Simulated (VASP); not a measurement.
Runs of VASP 6.6.1 on AcO. The structure is that of space group P-6m2 (No. 187), or close to it. The cells are those of the table. 

```csv
task,cell,k mesh,cutoff (eV),gap on the mesh (eV),pressure (GPa)
single point,"a = 3.604, b = 3.604, c = 3.424 Å, angles 90.0, 90.0, 120.0°, 2 atoms",10 × 10 × 10,520,none,0.3
relaxation of shape and atoms at fixed volume,"relaxed from a = 3.602, b = 3.602, c = 3.429 Å, angles 90.0, 90.0, 120.0°, 2 atoms",10 × 10 × 10,600,none,0.3
single point,"a = 3.619, b = 3.619, c = 3.532 Å, angles 90.0, 90.0, 120.0°, 2 atoms",6 × 6 × 6,520,none,(a)
single point,"a = 3.609, b = 3.609, c = 3.428 Å, angles 90.0, 90.0, 120.0°, 2 atoms",10 × 10 × 10,520,none,-0.1
```

Alike in all rows: level PBEsol; potentials or basis VASP PAW PBE potentials, release 64 (Ac, O); no spin polarisation; smearing gaussian 0.05 eV.

Q: Estimate the missing entries.

A: (a) -3.8.

Caveats: the PAW data sets were made with another functional, which shifts forces and pressure a little; spin-orbit coupling is left out, which moves the levels of the heavy elements; an odd number of electrons without spin polarisation forces a metal; a magnetic or distorted state may lie lower; the cell stands under tension (at least some runs).

A k mesh can miss the band edges, and the runs leave out spin-orbit coupling on Ac.

A gap of «none» marks levels without a gap at the run's occupations.

Wall times with 2 atoms in the input: PBEsol single point (3 runs), 29 to 73 s each; PBEsol cell relaxation, 38 s. They ran on one MPI rank of AMD EPYC 9R45 (Zen 5). Launch command: `mpirun -np 1 vasp_std > vasp.out`. The times give a sense of scale, and aren't a controlled comparison. The hosts were shared with other jobs, which can slow a run.
